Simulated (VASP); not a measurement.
# MgF2 (P4_2/mnm) in VASP: further runs, part 2 of 2

VASP 6.6.1. The steps go on from the part before.

## Step 3: Relaxation of cell and atoms, PBE

This run uses another cell than the first one, of 10.84 Å³/atom.

The input, INCAR:

```
SYSTEM = MgF2
ALGO = Normal
EDIFF = 1E-7
EDIFFG = -0.01
ENCUT = 840
GGA = PE
GGA_COMPAT = .False.
IBRION = 2
ISIF = 3
ISMEAR = 0
LASPH = .True.
LCHARG = .False.
LREAL = .False.
LWAVE = .False.
NELM = 120
NELMIN = 4
NSW = 80
PREC = Accurate
SIGMA = 0.05
```

The input, KPOINTS:

```
k-points
0
Gamma
  6 6 10
  0 0 0
```

The input, POSCAR:

```
MgF2
1.0
    4.6366532689      0.0000000000      0.0000000000
    0.0000000000      4.6366532689      0.0000000000
    0.0000000000      0.0000000000      3.0259196749
Mg F
2 4
Direct
    0.0000000000      0.0000000000      0.0000000000
    0.5000000000      0.5000000000      0.5000000000
    0.3028000000      0.3028000000      0.0000000000
    0.1972000000      0.8028000000      0.5000000000
    0.6972000000      0.6972000000      0.0000000000
    0.8028000000      0.1972000000      0.5000000000
```

Potentials or basis: VASP PAW PBE potentials, release 64 (Mg_sv, F).

On the command line:

```sh
> cat potpaw_PBE.64/Mg_sv/POTCAR potpaw_PBE.64/F/POTCAR > POTCAR
> mpirun -np 1 vasp_std > vasp.out
```

Run time: 3.8 min. Hardware: 1 thread of Intel Xeon 6975P-C (Granite Rapids), shared host; peak memory 0.36 GiB.

The run converged. Its results:

| Item | Value |
| --- | --- |
| Free energy | -31.4839 eV |
| Relaxed volume | 11.37 Å³/atom |
| Relaxed cell | a = 4.696 Å, b = 4.696 Å, c = 3.093 Å, α = 90.00°, β = 90.00°, γ = 90.00° |
| Space group after relaxing (to 0.1 Å) | P4_2/mnm (No. 136) |
| Energy gained by relaxing | 8.4 meV/atom |
| Ionic steps | 5 |
| Pressure after relaxing | 0.0 GPa |
| Band gap on the k mesh | 6.82 eV |

Forces in eV/Å, atoms in the order of the input:
```
Mg   0.000  0.000  0.000
Mg   0.000  0.000  0.000
F   -0.002 -0.002  0.000
F    0.002 -0.002  0.000
F    0.002  0.002  0.000
F   -0.002  0.002  0.000
```

Stress tensor (GPa, compression positive):
```
-0.04  0.00  0.00
 0.00 -0.04  0.00
 0.00  0.00  0.05
```

The path:
```tsv
step	energy change (eV)	largest force (eV/Å)	pressure (GPa)	volume (Å³)
1	0.0000	0.0478	5.11	65.05
2	-0.0490	0.0657	-0.31	68.36
3	-0.0492	0.0595	-0.01	68.15
4	-0.0498	0.0332	-0.01	68.17
5	-0.0501	0.0030	-0.01	68.20
```

Final structure:
```
Mg F
1.0
     4.69597    0.00000    0.00000
     0.00000    4.69597    0.00000
     0.00000    0.00000    3.09259
Mg F
2 4
Direct
  0.00000 0.00000 0.00000
  0.50000 0.50000 0.50000
  0.30347 0.30347 0.00000
  0.19653 0.80347 0.50000
  0.69653 0.69653 0.00000
  0.80347 0.19653 0.50000
```

Levels at points of the mesh, in eV from the valence-band top:
| k point | band 20 | band 21 | band 22 | band 23 | band 24 | band 25 | band 26 | band 27 | band 28 |
| --- | --- | --- | --- | --- | --- | --- | --- | --- | --- |
| (0.00, 0.00, 0.00) | -1.17 | -0.71 | -0.31 | -0.31 | 0.00 | 6.82 | 11.98 | 11.98 | 13.47 |
| (0.50, 0.00, 0.00) | -1.31 | -0.94 | -0.94 | -0.36 | -0.36 | 9.18 | 9.18 | 13.22 | 13.22 |
| (0.50, 0.50, 0.00) | -1.22 | -0.90 | -0.90 | -0.72 | -0.72 | 10.79 | 10.79 | 11.01 | 11.01 |
| (0.00, 0.00, 0.50) | -1.37 | -1.06 | -1.06 | -0.80 | -0.80 | 11.50 | 11.50 | 14.68 | 14.68 |
| (0.50, 0.00, 0.50) | -1.29 | -0.70 | -0.70 | -0.62 | -0.62 | 12.43 | 12.43 | 13.05 | 13.05 |
| (0.50, 0.50, 0.50) | -1.34 | -0.57 | -0.57 | -0.46 | -0.46 | 12.87 | 12.87 | 13.09 | 13.09 |

## Step 4: Single point, PBE (11.83 Å³/atom)

This run uses another cell than the first one, of 11.83 Å³/atom.

The input, INCAR:

```
SYSTEM = MgF2
ALGO = Normal
EDIFF = 1E-6
ENCUT = 840
GGA = PE
GGA_COMPAT = .False.
ISIF = 2
ISMEAR = 0
LASPH = .True.
LCHARG = .False.
LREAL = .False.
LWAVE = .False.
NBANDS = 33
NELM = 120
PREC = Accurate
SIGMA = 0.05
```

KPOINTS is that of step 3.

The input, POSCAR:

```
MgF2
1.0
    4.7670656984      0.0000000000      0.0000000000
    0.0000000000      4.7670656984      0.0000000000
    0.0000000000      0.0000000000      3.1237198553
Mg F
2 4
Direct
    0.0000000000      0.0000000000      0.0000000000
    0.5000000000      0.5000000000      0.5000000000
    0.3045687413      0.3045687413      0.0000000000
    0.1954312587      0.8045687413      0.5000000000
    0.6954312587      0.6954312587      0.0000000000
    0.8045687413      0.1954312587      0.5000000000
```

Potentials or basis: VASP PAW PBE potentials, release 64 (Mg_sv, F).

On the command line:

```sh
> cat potpaw_PBE.64/Mg_sv/POTCAR potpaw_PBE.64/F/POTCAR > POTCAR
> mpirun -np 1 vasp_std > vasp.out
```

OUTCAR:

```text
SYSTEM = MgF2
   EDIFF = 1E-6
   ENCUT = 840
   GGA = PE
   ISIF = 2
   ISMEAR = 0
   LASPH = .True.
   LREAL = .False.
   NELM = 120
   PREC = Accurate

 ion  position               nearest neighbor table
   1  0.000  0.000  0.000-   4 2.04   6 2.04   4 2.04   6 2.04   5 2.05   3 2.05
   2  0.500  0.500  0.500-   3 2.04   5 2.04   3 2.04   5 2.04   4 2.05   6 2.05
   3  0.305  0.305  0.000-   2 2.04   2 2.04   1 2.05
   4  0.195  0.805  0.500-   1 2.04   1 2.04   2 2.05
   5  0.695  0.695  0.000-   2 2.04   2 2.04   1 2.05
[... 1075 lines left out ...]
  -------------------------------------------------------------------------------------
  Total       -1.4668256     -1.4668256     -1.4144719      0.0000000      0.0000000      0.0000000
  in kB      -33.1066091    -33.1066091    -31.9249747      0.0000000      0.0000000      0.0000000
  external PRESSURE =     -32.7127310 kB  Pullay stress =       0.0000000 kB

 VOLUME and BASIS-vectors are now :
 -----------------------------------------------------------------------------
  energy-cutoff  :      840.00
  volume of cell :       70.99
      direct lattice vectors                 reciprocal lattice vectors
     4.767065698  0.000000000  0.000000000     0.209772649  0.000000000  0.000000000
     0.000000000  4.767065698  0.000000000     0.000000000  0.209772649  0.000000000
     0.000000000  0.000000000  3.123719855     0.000000000  0.000000000  0.320131141

 POSITION                                       TOTAL-FORCE (eV/Angst)
 -----------------------------------------------------------------------------------
      0.00000      0.00000      0.00000         0.000000      0.000000     -0.000000
      2.38353      2.38353      1.56186         0.000000      0.000000     -0.000000
      1.45190      1.45190      0.00000        -0.007338     -0.007338      0.000000
      0.93163      3.83543      1.56186         0.007338     -0.007338     -0.000000
      3.31517      3.31517      0.00000         0.007338      0.007338     -0.000000
      3.83543      0.93163      1.56186        -0.007338      0.007338     -0.000000
 -----------------------------------------------------------------------------------
    total drift:                               -0.000000     -0.000000     -0.000000

  FREE ENERGIE OF THE ION-ELECTRON SYSTEM (eV)
  ---------------------------------------------------
  free  energy   TOTEN  =       -31.4699453247 eV

  energy  without entropy=      -31.4699453247  energy(sigma->0) =      -31.46994532
```

OSZICAR:

```text
N       E                     dE             d eps       ncg     rms          rms(c)
DAV:   1     0.602053470707E+03    0.60205E+03   -0.38671E+04  3992   0.226E+03
DAV:   2     0.763532878836E+01   -0.59442E+03   -0.57762E+03  4683   0.571E+02
DAV:   3    -0.312948572571E+02   -0.38930E+02   -0.38558E+02  5850   0.131E+02
DAV:   4    -0.339571062498E+02   -0.26622E+01   -0.26472E+01  5365   0.270E+01
DAV:   5    -0.341179461343E+02   -0.16084E+00   -0.16083E+00  5092   0.366E+00    0.121E+01
DAV:   6    -0.314335330005E+02    0.26844E+01   -0.83652E+00  4666   0.178E+01    0.455E+00
DAV:   7    -0.314498554895E+02   -0.16322E-01   -0.24104E-01  4734   0.327E+00    0.259E+00
DAV:   8    -0.314682807862E+02   -0.18425E-01   -0.75540E-02  4387   0.247E+00    0.255E-01
DAV:   9    -0.314693343014E+02   -0.10535E-02   -0.97355E-03  5396   0.609E-01    0.162E-01
DAV:  10    -0.314699447117E+02   -0.61041E-03   -0.12541E-03  4276   0.254E-01    0.256E-02
DAV:  11    -0.314699453965E+02   -0.68485E-06   -0.30121E-05  4500   0.385E-02    0.103E-02
DAV:  12    -0.314699453247E+02    0.71841E-07   -0.26203E-06  3877   0.137E-02
   1 F= -.31469945E+02 E0= -.31469945E+02  d E =-.608059E-41
```

stdout:

```text
POSCAR found type information on POSCAR MgF
 POSCAR found :  2 types and       6 ions
 scaLAPACK will be used
 LDA part: xc-table for (Slater+PW92), standard interpolation
 POSCAR, INCAR and KPOINTS ok, starting setup
 FFT: planning ... GRIDC
 FFT: planning ... GRID_SOFT
 FFT: planning ... GRID
 WAVECAR not read
 entering main loop
```

It took 6 min on 1 thread of AMD EPYC 7R43 (Zen 3), shared host; peak memory 0.34 GiB.

Results:

* Free energy: -31.4699 eV
* Pressure: -3.3 GPa
* Largest force: 0.010 eV/Å
* Band gap on the k mesh: 6.57 eV

Forces in eV/Å, atoms in the order of the input:
```
Mg   0.000  0.000  0.000
Mg   0.000  0.000  0.000
F   -0.007 -0.007  0.000
F    0.007 -0.007  0.000
F    0.007  0.007  0.000
F   -0.007  0.007  0.000
```

Stress tensor (GPa, compression positive):
```
-3.31  0.00  0.00
 0.00 -3.31  0.00
 0.00  0.00 -3.19
```

Caveat: the cell stands under tension. A hybrid or GW would open this gap; PBE tends to underestimate it.

## Step 5: Summary

```tsv
task	cell	gap on the mesh (eV)	pressure (GPa)	largest force (eV/Å)
single point	a = 4.628, b = 4.628, c = 3.059 Å, 6 atoms, atomic positions A	7.09	4.1	0.01
relaxation of cell and atoms	relaxed from a = 4.637, b = 4.637, c = 3.026 Å, 6 atoms, atomic positions A	6.82	0.0	-
single point	a = 4.767, b = 4.767, c = 3.124 Å, 6 atoms, atomic positions B	6.57	-3.3	0.01
```

Alike in all rows: level PBE; potentials or basis VASP PAW PBE potentials, release 64 (Mg_sv, F); no spin polarisation; k mesh 6 × 6 × 10; cutoff (eV) 840; smearing gaussian 0.05 eV.

Caveats: the cell stands under pressure (at least some runs); the cell stands under tension (at least some runs).

Absolute energies hang on the potentials; compare differences alone.
